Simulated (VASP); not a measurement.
Write the native input for VASP 6.6.1 that does the following.

```
Task                   : relaxation of cell and atoms
Functional             : PBE
Potentials or basis    : VASP PAW PBE potentials, release 64 (Ga_d, Ge_d, O)
Cutoff                 : 600 eV
k mesh                 : 12 × 12 × 4
Occupations            : gaussian, width 0.1 eV
Spin                   : no spin polarisation
Dipole correction      : no
Further INCAR settings : ALGO = Normal; EDIFF = 1e-06; IBRION = 2; EDIFFG = -0.01; NSW = 100; ISIF = 3
```

The structure of GaGeO4 lies in POSCAR:

```
GaGeO4
1.0
    2.8896564352      0.0000000000      0.0000000000
   -1.4448282176      2.5025158811      0.0000000000
    0.0000000000      0.0000000000     10.6376556306
Ga Ge O
1 1 4
Direct
    0.0000000000      0.0000000000      0.5000000000
    0.6666666667      0.3333333333      0.0000000000
    0.6666666667      0.3333333333      0.6015127740
    0.0000000000      0.0000000000      0.8911570796
    0.0000000000      0.0000000000      0.1088429204
    0.6666666667      0.3333333333      0.3984872260
```

The cell was generated, and may not be a known phase.

One way to write it, as run:

INCAR

```
PREC = Accurate
ENCUT = 600
EDIFF = 1E-6
ISMEAR = 0
SIGMA = 0.1
LREAL = False
LASPH = True
NELM = 100
ALGO = Normal
ISIF = 3
LWAVE = False
LCHARG = False
GGA = PE
IBRION = 2
NSW = 100
EDIFFG = -0.01
```

KPOINTS

```
regular mesh
0
Gamma
  12 12 4
```

Potentials or basis: VASP PAW PBE potentials, release 64 (Ga_d, Ge_d, O).

Launch:

```bash
$ cat potpaw_PBE.64/Ga_d/POTCAR potpaw_PBE.64/Ge_d/POTCAR potpaw_PBE.64/O/POTCAR > POTCAR
$ mpirun -np 1 vasp_std > vasp.out
```

It gave:

- Relaxed volume: 12.86 Å³/atom
- Relaxed cell: a = 2.893 Å, b = 2.893 Å, c = 10.649 Å, α = 90.00°, β = 90.00°, γ = 120.00°
- Space group after relaxing (to 0.1 Å): P-6m2 (No. 187)
- Energy gained by relaxing: 0.1 meV/atom
- Ionic steps: 5
- Pressure after relaxing: 0.0 GPa
- Largest force after relaxing: 0.010 eV/Å
- Band gap on the k mesh: zero (an odd number of electrons rules out a gap without spin polarisation)

Caveat: an odd number of electrons without spin polarisation forces a metal; a magnetic or distorted state may lie lower.

Run time: 9.6 min on 1 thread of Intel(R) Xeon(R) Platinum 8488C (Sapphire Rapids), with other jobs on the host, peak memory 0.33 GiB.
